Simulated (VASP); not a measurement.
A run of VASP 6.6.1 is set up as follows.

Contents of INCAR:

```
SYSTEM = GaN
PREC = Accurate
ENCUT = 600
EDIFF = 1E-6
ISMEAR = 0
SIGMA = 0.1
LREAL = .FALSE.
LASPH = .TRUE.
NELM = 120
ALGO = Normal
ISIF = 2
LWAVE = .FALSE.
LCHARG = .TRUE.
GGA = PS
LELF = .TRUE.
LVHAR = .TRUE.
NBANDS = 26
GGA_COMPAT = .FALSE.
```

File KPOINTS:

```
Automatic mesh
0
G
  6 6 6
  0 0 0
```

File POSCAR:

```
GaN
1.0
    1.7372367509      1.0029941058      5.9244709719
   -1.7372367509      1.0029941058      5.9244709719
    0.0000000000     -2.0059882116      5.9244709719
Ga N
2 2
Direct
    0.4254407932      0.4254407932      0.4254407932
    0.5745592068      0.5745592068      0.5745592068
    0.0526694064      0.0526694064      0.0526694064
    0.9473305936      0.9473305936      0.9473305936
```

Potentials or basis: VASP PAW PBE potentials, release 64 (Ga_d, N).

Run with:

```sh
$ cat potpaw_PBE.64/Ga_d/POTCAR potpaw_PBE.64/N/POTCAR > POTCAR
$ mpirun -np 1 vasp_std > vasp.out
```

(1) What does it give for the band gap on the k mesh?

(2) Predict the pressure.

(3) What does it give for the largest force?

## Answers

(1) zero (bands 18 and 19 overlap by 0.06 eV).

(2) -22.4 GPa.

(3) 1.201 eV/Å.

Caveat: the cell differs from its parent crystal (P replaced by N, lengths x 0.906, strained); the cell stands under tension; semilocal functionals underestimate gaps, and a narrow one can read as zero; the PAW data sets were made with another functional, which shifts forces and pressure a little.

The PBEsol single point behind this (4 atoms in its input) took 4.5 min on one MPI rank of Intel Xeon 8259CL. The host was shared with other jobs, which can slow a run.
